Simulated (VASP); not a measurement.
# WC (P-6m2) in VASP: a series of runs

Runs on WC. Level: PBEsol. Tasks: single point.

Program: VASP 6.6.1. These are calculated values, not measurements. Logs are shortened: lines on timing, memory, paths and dates and some standing lists are left out, and cuts for length are marked.

### 1 The cell of the first run

The structure is hexagonal, space group P-6m2 (No. 187). The conventional cell has a = 2.847 Å, b = 2.847 Å, c = 2.779 Å, α = 90.00°, β = 90.00°, γ = 120.00°. Within 2.9 Å of W (site symmetry -6m2) lie 6 C at 2.15 Å and 8 W at 2.78 to 2.85 Å. Within 2.9 Å of C (site symmetry -6m2) lie 6 W at 2.15 Å and 8 C at 2.78 to 2.85 Å.

### 2 Single point, PBEsol

Input file INCAR:

```
PREC = Accurate
ENCUT = 600
EDIFF = 1E-6
ISMEAR = -1
SIGMA = 0.1
LREAL = False
LASPH = True
NELM = 120
ALGO = Normal
ISIF = 2
LWAVE = False
LCHARG = False
GGA = PS
NBANDS = 16
GGA_COMPAT = False
```

Input file KPOINTS:

```
Automatic mesh
0
Gamma
  11 11 10
```

Input file POSCAR:

```
WC
1.0
    2.8471670250      0.0000000000      0.0000000000
   -1.4235835125      2.4657161942      0.0000000000
    0.0000000000      0.0000000000      2.7786939560
W C
1 1
Direct
    0.0000000000      0.0000000000      0.0000000000
    0.6666666667      0.3333333333      0.5000000000
```

Potentials or basis: VASP PAW PBE potentials, release 64 (W_sv, C).

The run is started by

```sh
$ cat potpaw_PBE.64/W_sv/POTCAR potpaw_PBE.64/C/POTCAR > POTCAR
$ mpirun -np 1 vasp_std > vasp.out
```

OUTCAR:

```text
PREC = Accurate
   ENCUT = 600
   EDIFF = 1E-6
   ISMEAR = -1
   LREAL = False
   LASPH = True
   NELM = 120
   ISIF = 2
   GGA = PS

 ion  position               nearest neighbor table
   1  0.000  0.000  0.000-   2 2.15   2 2.15   2 2.15   2 2.15   2 2.15   2 2.15
   2  0.667  0.333  0.500-   1 2.15   1 2.15   1 2.15   1 2.15   1 2.15   1 2.15

  LATTYP: Found a hexagonal cell.
 ALAT       =     2.8471670250
 C/A-ratio  =     0.9759504559

  Lattice vectors:

 A1 = (   2.8471670250,   0.0000000000,   0.0000000000)
 A2 = (  -1.4235835125,   2.4657161942,   0.0000000000)
 A3 = (   0.0000000000,   0.0000000000,   2.7786939560)

Analysis of symmetry for initial positions (statically):
=====================================================================
 Subroutine PRICEL returns:
 Original cell was already a primitive cell.

 Routine SETGRP: Setting up the symmetry group for a
 hexagonal supercell.

 Subroutine GETGRP returns: Found 12 space group operations
 (whereof 12 operations were pure point group operations)
 out of a pool of 24 trial point group operations.

The static configuration has the point symmetry D_3h.

Analysis of symmetry for dynamics (positions and initial velocities):
=====================================================================
 Subroutine PRICEL returns:
 Original cell was already a primitive cell.

 Routine SETGRP: Setting up the symmetry group for a
 hexagonal supercell.

 Subroutine GETGRP returns: Found 12 space group operations
 (whereof 12 operations were pure point group operations)
 out of a pool of 24 trial point group operations.

The dynamic configuration has the point symmetry D_3h.

 Subroutine INISYM returns: Found 12 space group operations
 (whereof 12 operations are pure point group operations),
 and found     1 'primitive' translations

----------------------------------------------------------------------------------------

                                     Primitive cell

  volume of cell :      19.5073

  direct lattice vectors                    reciprocal lattice vectors
     2.847167025  0.000000000  0.000000000     0.351226321  0.202780840  0.000000000
    -1.423583513  2.465716194  0.000000000     0.000000000  0.405561679  0.000000000
     0.000000000  0.000000000  2.778693956     0.000000000  0.000000000  0.359881302

  length of vectors
     2.847167025  2.847164619  2.778693956     0.405561336  0.405561679  0.359881302

  position of ions in fractional coordinates (direct lattice)
     0.000000000  0.000000000  0.000000000
     0.666666667  0.333333333  0.500000000

  ion indices of the primitive-cell ions
   primitive index   ion index
                 1           1
                 2           2

----------------------------------------------------------------------------------------

 KPOINTS: Automatic mesh

Automatic generation of k-mesh.
 Grid dimensions read from file:
 generate k-points for:   11   11   10

 Generating k-lattice:

  Cartesian coordinates                     Fractional coordinates (reciprocal lattice)
     0.031929666  0.018434622  0.000000000     0.090909091  0.000000000  0.000000000
     0.000000000  0.036869244  0.000000000     0.000000000  0.090909091  0.000000000
     0.000000000  0.000000000  0.035988130     0.000000000  0.000000000  0.100000000

  Length of vectors
     0.036869212  0.036869244  0.035988130

  Shift w.r.t. Gamma in fractional coordinates (k-lattice)
     0.000000000  0.000000000  0.000000000

 Subroutine IBZKPT returns following result:
 ===========================================

 Found     96 irreducible k-points:

 Following reciprocal coordinates:
            Coordinates               Weight
  0.000000  0.000000  0.000000      1.000000
  0.090909 -0.000000  0.000000      6.000000
  0.181818  0.000000  0.000000      6.000000
  0.272727 -0.000000  0.000000      6.000000
  0.363636  0.000000  0.000000      6.000000
  0.454545  0.000000  0.000000      6.000000
[... 16 lines left out ...]
  0.090909  0.090909  0.100000     12.000000
  0.181818  0.090909  0.100000     24.000000
 [... further k-points ...]
   k-points           NKPTS =     96   k-points in BZ     NKDIM =     96   number of bands    NBANDS=     16
   number of dos      NEDOS =    301   number of ions     NIONS =      2
   total plane-waves  NPLWV =  13824
   dimension x,y,z NGX =    24 NGY =   24 NGZ =   24
   dimension x,y,z NGXF=    48 NGYF=   48 NGZF=   48
   ions per type =               1   1
   NGX,Y,Z   is equivalent  to a cutoff of  14.01, 14.01, 14.36 a.u.
   NGXF,Y,Z  is equivalent  to a cutoff of  28.03, 28.03, 28.72 a.u.
 SYSTEM =  unknown system
   PREC   = accura    normal or accurate (medium, high low for compatibility)
   ISTART =      0    job   : 0-new  1-cont  2-samecut
   ICHARG =      2    charge: 1-file 2-atom 10-const
   ISPIN  =      1    spin polarized calculation?
   LNONCOLLINEAR =      F non collinear calculations
   LSORBIT =      F    spin-orbit coupling
   LASPH  =      T    aspherical Exc in radial PAW
   ENCUT  =  600.0 eV  44.10 Ry    6.64 a.u.   5.69  5.69  5.55*2*pi/ulx,y,z
   NELM   =    120;   NELMIN=  2; NELMDL= -5     # of ELM steps
   EDIFF  = 0.1E-05   stopping-criterion for ELM
   LREAL  =      F    real-space projection
   EDIFFG = 0.1E-04   stopping-criterion for IOM
   NSW    =      0    number of steps for IOM
   IBRION =     -1    ionic relax: 0-MD 1-quasi-New 2-CG
   NFREE  =      0    steps in history (QN), initial steepest desc. (CG)
   ISIF   =      2    stress and relaxation
   ISYM   =      2    0-nonsym 1-usesym 2-fastsym
   POTIM  = 0.5000    time-step for ionic-motion
   TEBEG  =    0.0;   TEEND  =   0.0 temperature during run
   PSTRESS=    0.0 pullay stress
   NELECT =      18.0000    total number of electrons
   NUPDOWN=      -1.0000    fix difference up-down
   EMIN   =  10.00;   EMAX   =-10.00  energy-range for DOS
   EFERMI =   0.00;   METHOD = LEGACY
   ISMEAR =    -1;   SIGMA  =   0.10  broadening in eV -4-tet -1-fermi 0-gaus
   EFERMI_NEDOS =   21; number of points for ismear=-14 and -15
   IALGO  =     38    algorithm
   IMIX   =      4    mixing-type and parameters
     AMIX     =   0.40;   BMIX     =  1.00
     AMIX_MAG =   1.60;   BMIX_MAG =  1.00
  volume/ion in A,a.u.               =       9.75        65.82
  Fermi-wavevector in a.u.,A,eV,Ry     =   1.593799  3.011842 34.561433  2.540194
  Thomas-Fermi vector in A             =   2.691972
   LORBIT       =      0    0 simple, 1 ext, 2 COOP (PROOUT), +10 PAW based schemes
   GGA     = PS    functional components
   LHFCALC =     F    Hartree Fock is set to
   AEXX    =    0.0000 exact exchange contribution
   IVDW    =     0    specifies the selected vdW correction
   LEPSILON=     F    determine dielectric tensor
   LRPA    =     F    only Hartree local field effects (RPA)
 non-spin polarized calculation
  energy-cutoff  :      600.00
  volume of cell :       19.51
 maximum number of plane-waves:       661
 NGX is ok and might be reduce to    24

 number of electron      18.0000000 magnetization

 Free energy of the ion-electron system (eV)
  ---------------------------------------------------
  ext. energy  EPLUGINS =         0.00000000
  ---------------------------------------------------
  free energy    TOTEN  =       -23.81809646 eV

  energy without entropy =      -23.80837207  energy(sigma->0) =      -23.81323427

 E-fermi :  11.9133     XC(G=0): -14.2730

 val. band max:       11.8817534180   @ k =   0.4545   0.0000   0.4000
 cond. band min:      11.9281208013   @ k =   0.4545   0.0909   0.5000
 fundamental gap:      0.0463673832
 Fermi energy:        11.9132943421

 k-point     1 :       0.0000    0.0000    0.0000
  band No.  band energies     occupation
      1     -61.9676      2.00000
      2     -25.9541      2.00000
      3     -25.8254      2.00000
      4     -25.8254      2.00000
      5      -3.0708      2.00000
      6       7.1374      2.00000
[... 8 lines left out ...]
     15      26.8062      0.00000
     16      29.1190      0.00000

 k-point     2 :       0.0909   -0.0000    0.0000
  band No.  band energies     occupation
      1     -61.9614      2.00000
      2     -25.9428      2.00000
      3     -25.9119      2.00000
      4     -25.8447      2.00000
      5      -2.8341      2.00000
      6       7.1918      2.00000
[... 8 lines left out ...]
     15      26.3173      0.00000
     16      29.6079      0.00000

 k-point     3 :       0.1818    0.0000    0.0000
  band No.  band energies     occupation
      1     -61.9448      2.00000
      2     -26.1388      2.00000
      3     -25.9126      2.00000
      4     -25.8961      2.00000
      5      -2.1776      2.00000
      6       6.6582      2.00000
[... 8 lines left out ...]
     15      25.9499      0.00000
     16      30.9286      0.00000

 k-point     4 :       0.2727   -0.0000    0.0000
  band No.  band energies     occupation
      1     -61.9229      2.00000
      2     -26.4254      2.00000
      3     -25.9627      2.00000
      4     -25.8728      2.00000
      5      -1.2486      2.00000
      6       5.7405      2.00000
[... 8 lines left out ...]
     15      26.5897      0.00000
     16      30.6855      0.00000
[... 324 lines left out ...]
 k-point    22 :       0.4545    0.0000    0.1000
  band No.  band energies     occupation
      1     -61.8856      2.00000
      2     -26.8124      2.00000
      3     -26.0491      2.00000
      4     -25.8996      2.00000
      5       0.4841      2.00000
      6       4.4612      2.00000
[... 8 lines left out ...]
     15      25.6705      0.00000
     16      30.3398      0.00000

 k-point    23 :       0.0909    0.0909    0.1000
  band No.  band energies     occupation
      1     -61.9448      2.00000
      2     -26.0571      2.00000
      3     -26.0110      2.00000
      4     -25.8769      2.00000
      5      -2.1439      2.00000
      6       7.0210      2.00000
[... 8 lines left out ...]
     15      25.8196      0.00000
     16      29.9928      0.00000

 k-point    24 :       0.1818    0.0909    0.1000
  band No.  band energies     occupation
      1     -61.9256      2.00000
      2     -26.2962      2.00000
      3     -25.9767      2.00000
      4     -25.9487      2.00000
      5      -1.3804      2.00000
      6       6.2332      2.00000
[... 8 lines left out ...]
     15      25.7408      0.00000
     16      30.3065      0.00000

 [... further k-points ...]
[... 5 lines left out ...]
  --------------------------------------------------------------------------------------
  -------------------------------------------------------------------------------------
  Total        3.0338430      3.0338362      3.4231166      0.0000000      0.0000000     -0.0000000
  in kB      249.1764199    249.1758584    281.1483445      0.0000000      0.0000000     -0.0000000
  external PRESSURE =     259.8335409 kB  Pullay stress =       0.0000000 kB

 VOLUME and BASIS-vectors are now :
 -----------------------------------------------------------------------------
  energy-cutoff  :      600.00
  volume of cell :       19.51
      direct lattice vectors                 reciprocal lattice vectors
     2.847167025  0.000000000  0.000000000     0.351226321  0.202780840  0.000000000
    -1.423583513  2.465716194  0.000000000     0.000000000  0.405561679  0.000000000
     0.000000000  0.000000000  2.778693956     0.000000000  0.000000000  0.359881302

 POSITION                                       TOTAL-FORCE (eV/Angst)
 -----------------------------------------------------------------------------------
      0.00000      0.00000      0.00000        -0.000000      0.000000      0.000000
      1.42358      0.82191      1.38935         0.000000      0.000000      0.000000
 -----------------------------------------------------------------------------------
    total drift:                               -0.000000     -0.000011      0.000000

  FREE ENERGIE OF THE ION-ELECTRON SYSTEM (eV)
  ---------------------------------------------------
  free  energy   TOTEN  =       -23.8180964602 eV

  energy  without entropy=      -23.8083720701  energy(sigma->0) =      -23.81323427
```

Run time: 21 s. Hardware: 1 thread of Intel Xeon 8481C, shared host; peak memory 0.17 GiB.

Results:

| Item | Value |
| --- | --- |
| Free energy | -23.8181 eV |
| Pressure | 26.0 GPa |
| Band gap on the k mesh | zero (bands 9 and 10 overlap by 1.34 eV) |

Stress tensor (GPa, compression positive):
```
24.92  0.00  0.00
 0.00 24.92  0.00
 0.00  0.00 28.11
```

Caveat: the cell stands under pressure; the PAW data sets were made with another functional, which shifts forces and pressure a little; spin-orbit coupling is left out, which moves the levels of the heavy elements.

### 3 Single point, PBEsol

This run uses another cell than the first one, of 10.06 Å³/atom.

Input file INCAR:

```
SYSTEM = WC
PREC = Accurate
ENCUT = 600
EDIFF = 1E-6
ISMEAR = -1
SIGMA = 0.1
LREAL = .FALSE.
LASPH = .TRUE.
NELM = 120
ALGO = Normal
ISIF = 2
LWAVE = .FALSE.
LCHARG = .FALSE.
GGA = PS
NBANDS = 16
GGA_COMPAT = .FALSE.
```

Input file KPOINTS:

```
regular mesh
0
G
  11 11 10
  0 0 0
```

Input file POSCAR:

```
WC
1.0
    2.8771394068      0.0000000000      0.0000000000
   -1.4385697034      2.4916730090      0.0000000000
    0.0000000000      0.0000000000      2.8079455157
W C
1 1
Direct
    0.0000000000      0.0000000000      0.0000000000
    0.6666666667      0.3333333333      0.5000000000
```

Potentials or basis: VASP PAW PBE potentials, release 64 (W_sv, C).

The run is started by

```sh
$ cat potpaw_PBE.64/W_sv/POTCAR potpaw_PBE.64/C/POTCAR > POTCAR
$ mpirun -np 1 vasp_std > vasp.out
```

OUTCAR:

```text
SYSTEM = WC
   PREC = Accurate
   ENCUT = 600
   EDIFF = 1E-6
   ISMEAR = -1
   LREAL = .FALSE.
   LASPH = .TRUE.
   NELM = 120
   ISIF = 2
   GGA = PS

 ion  position               nearest neighbor table
   1  0.000  0.000  0.000-   2 2.17   2 2.17   2 2.17   2 2.17   2 2.17   2 2.17
   2  0.667  0.333  0.500-   1 2.17   1 2.17   1 2.17   1 2.17   1 2.17   1 2.17

  LATTYP: Found a hexagonal cell.
 ALAT       =     2.8771394068
 C/A-ratio  =     0.9759504559

  Lattice vectors:
[... 192 lines left out ...]
      5      -3.2918      2.00000
      6       6.8634      2.00000
[... 433 lines left out ...]
      3     -26.5065      2.00000
      4     -26.4800      2.00000
      5      -1.6665      2.00000
      6       5.9463      2.00000
[... 8 lines left out ...]
     15      25.0677      0.00000
     16      29.4915      0.00000

 [... further k-points ...]
[... 5 lines left out ...]
  --------------------------------------------------------------------------------------
  -------------------------------------------------------------------------------------
  Total        1.3042552      1.3042523      1.4299931      0.0000000      0.0000000      0.0000000
  in kB      103.8084077    103.8081738    113.8161490      0.0000000      0.0000000      0.0000000
  external PRESSURE =     107.1442435 kB  Pullay stress =       0.0000000 kB

 VOLUME and BASIS-vectors are now :
 -----------------------------------------------------------------------------
  energy-cutoff  :      600.00
  volume of cell :       20.13
      direct lattice vectors                 reciprocal lattice vectors
     2.877139407  0.000000000  0.000000000     0.347567448  0.200668386  0.000000000
    -1.438569703  2.491673009  0.000000000     0.000000000  0.401336771  0.000000000
     0.000000000  0.000000000  2.807945516     0.000000000  0.000000000  0.356132266

 POSITION                                       TOTAL-FORCE (eV/Angst)
 -----------------------------------------------------------------------------------
      0.00000      0.00000      0.00000         0.000000     -0.000000      0.000000
      1.43857      0.83056      1.40397         0.000000      0.000000      0.000000
 -----------------------------------------------------------------------------------
    total drift:                                0.000000     -0.000010      0.000000

  FREE ENERGIE OF THE ION-ELECTRON SYSTEM (eV)
  ---------------------------------------------------
  free  energy   TOTEN  =       -23.8893128462 eV

  energy  without entropy=      -23.8797168990  energy(sigma->0) =      -23.88451487
```

Wall time 23 s (1 thread of Intel Xeon 8481C, shared host); peak memory 0.17 GiB.

What came out:

* Free energy: -23.8893 eV
* Pressure: 10.7 GPa
* Band gap on the k mesh: zero (bands 9 and 10 overlap by 1.30 eV)

Levels at points of the mesh, in eV from the Fermi level:
| k point | band 6 | band 7 | band 8 | band 9 | band 10 | band 11 | band 12 | band 13 |
| --- | --- | --- | --- | --- | --- | --- | --- | --- |
| (0.00, 0.00, 0.00) | -4.57 | -3.52 | -3.52 | 0.06 | 3.31 | 3.31 | 5.77 | 5.77 |
| (0.00, 0.00, 0.50) | -8.93 | -2.15 | -2.15 | -0.69 | -0.69 | 3.76 | 4.55 | 4.55 |

Caveat: the cell stands under pressure; the PAW data sets were made with another functional, which shifts forces and pressure a little; spin-orbit coupling is left out, which moves the levels of the heavy elements.

### 4 Single point, PBEsol

This run uses another cell than the first one, of 10.69 Å³/atom.

Input file INCAR:

```
PREC = Accurate
ENCUT = 600
EDIFF = 1E-6
ISMEAR = -1
SIGMA = 0.1
LREAL = F
LASPH = T
NELM = 120
ALGO = Normal
ISIF = 2
LWAVE = F
LCHARG = F
GGA = PS
NBANDS = 16
GGA_COMPAT = F
```

Input file KPOINTS:

```
Automatic mesh
0
Gamma
  11 11 10
```

Input file POSCAR:

```
WC
1.0
    2.9352790994      0.0000000000      0.0000000000
   -1.4676395497      2.5420234031      0.0000000000
    0.0000000000      0.0000000000      2.8646869751
W C
1 1
Direct
    0.0000000000      0.0000000000      0.0000000000
    0.6666666667      0.3333333333      0.5000000000
```

The run is started by

```sh
$ cat potpaw_PBE.64/W_sv/POTCAR potpaw_PBE.64/C/POTCAR > POTCAR
$ mpirun -np 1 vasp_std > vasp.out
```

Wall time 17 s (1 thread of Intel Xeon 8481C, shared host); peak memory 0.17 GiB.

The run converged. Its results:

```yaml
Free_energy: -23.8751 eV
Pressure: -13.5 GPa
Band_gap_on_the_k_mesh: zero (bands 9 and 10 overlap by 1.22 eV)
```

Stress tensor (GPa, compression positive):
```
-12.58   0.00   0.00
  0.00 -12.58   0.00
  0.00   0.00 -15.20
```

Levels at points of the mesh, in eV from the Fermi level:
| k point | band 7 | band 8 | band 9 | band 10 | band 11 | band 12 |
| --- | --- | --- | --- | --- | --- | --- |
| (0.00, 0.00, 0.00) | -3.25 | -3.25 | 0.07 | 3.05 | 3.05 | 5.45 |
| (0.00, 0.00, 0.50) | -1.97 | -1.97 | -0.60 | -0.60 | 3.53 | 4.41 |

Caveat: the cell stands under tension; the PAW data sets were made with another functional, which shifts forces and pressure a little; spin-orbit coupling is left out, which moves the levels of the heavy elements.

### 5 Overview

| cell | gap on the mesh (eV) | pressure (GPa) |
| --- | --- | --- |
| a = 2.847, b = 2.847, c = 2.779 Å, angles 90.0, 90.0, 120.0°, 2 atoms | none | 26.0 |
| a = 2.877, b = 2.877, c = 2.808 Å, angles 90.0, 90.0, 120.0°, 2 atoms | none | 10.7 |
| a = 2.935, b = 2.935, c = 2.865 Å, angles 90.0, 90.0, 120.0°, 2 atoms | none | -13.5 |

Alike in all rows: task single point; level PBEsol; potentials or basis VASP PAW PBE potentials, release 64 (W_sv, C); no spin polarisation; k mesh 11 × 11 × 10; cutoff (eV) 600; smearing fermi-dirac 0.1 eV.

Caveats: the PAW data sets were made with another functional, which shifts forces and pressure a little; spin-orbit coupling is left out, which moves the levels of the heavy elements; the cell stands under pressure (at least some runs); the cell stands under tension (at least some runs).

Absolute energies hang on the potentials; compare differences alone.

The gap in the log of VASP goes by the Fermi energy; the results here count the filled bands.